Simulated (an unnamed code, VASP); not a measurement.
**Two plane-wave programs on NaAl3**

Contents of INCAR:

```
  PREC = Accurate
  ENCUT = 520
  EDIFF = 1E-6
  ISMEAR = 0
  SIGMA = 0.1
  LREAL = F
  LASPH = T
  NELM = 100
  ALGO = Normal
  ISIF = 2
  LWAVE = F
  LCHARG = F
  GGA = PE
  NBANDS = 16
```

KPOINTS

```
regular mesh
0
Gamma
  12 12 12
```

Contents of POSCAR:

```
NaAl3
1.0
   -2.2329434835      2.2329434835      4.0167600917
    2.1757081212     -2.1757081212      3.9538412357
    2.2709660745      2.2137307122     -3.9853006637
Na Al
1 3
Direct
    0.0059319614      0.0270131647      0.0000000000
    0.7244563257      0.2447499081      0.4731405202
    0.2513158055      0.7716093879      0.5268594798
    0.5182959074      0.4566275392      0.0000000000
```

Input for the unnamed code:

```yaml
crystal:
  lattice:
    - [-2.2329434835, 2.2329434835, 4.0167600917]
    - [2.1757081212, -2.1757081212, 3.9538412357]
    - [2.2709660745, 2.2137307122, -3.9853006637]
  atoms:
    - { symbol: Na, position: [0.0059319614, 0.0270131647, 0.0] }
    - { symbol: Al, position: [0.7244563257, 0.2447499081, 0.4731405202] }
    - { symbol: Al, position: [0.2513158055, 0.7716093879, 0.5268594798] }
    - { symbol: Al, position: [0.5182959074, 0.4566275392, 0.0] }
basis:
  ecutwfc: 420
kpoints:
  mp_grid: { grid: [12, 12, 12] }
hamiltonian:
  xc: pbe
scf:
  occupations: { method: gaussian, width: 0.1 }
output:
  forces: true
  stress: true
  eigenvalues: true
  populations: true
```

Alike in both runs: task single point; functional PBE; k mesh 12 × 12 × 12; occupations gaussian, width 0.1 eV; no spin polarisation.

|  | VASP | unnamed code |
| --- | --- | --- |
| version | VASP 6.6.1 | unnamed code |
| potentials or method | VASP PAW PBE potentials, release 64 (Na_pv, Al), cutoff 520 eV | scalar-relativistic, plane waves, PAW |
| valence electrons in the cell | 16 | 18 |

```tsv
	VASP	unnamed code	unnamed code less VASP
gap on the k mesh at the Fermi level (eV)	none	none	-
pressure (GPa)	-0.4	-0.4	0.00
traceless stress, the component that is largest in VASP (GPa)	0.92	0.92	+0.005
rms of the force components (eV/Å)	0.368	0.368	-0.0005
```

Atom by atom the forces differ by 0.001 eV/Å (rms over components). A gap of «none» marks a metal or a gap that the smearing closes. VASP's potentials hold 16 valence electrons a cell and the unnamed code's 18, so a difference there can come from the potentials and not from the codes.
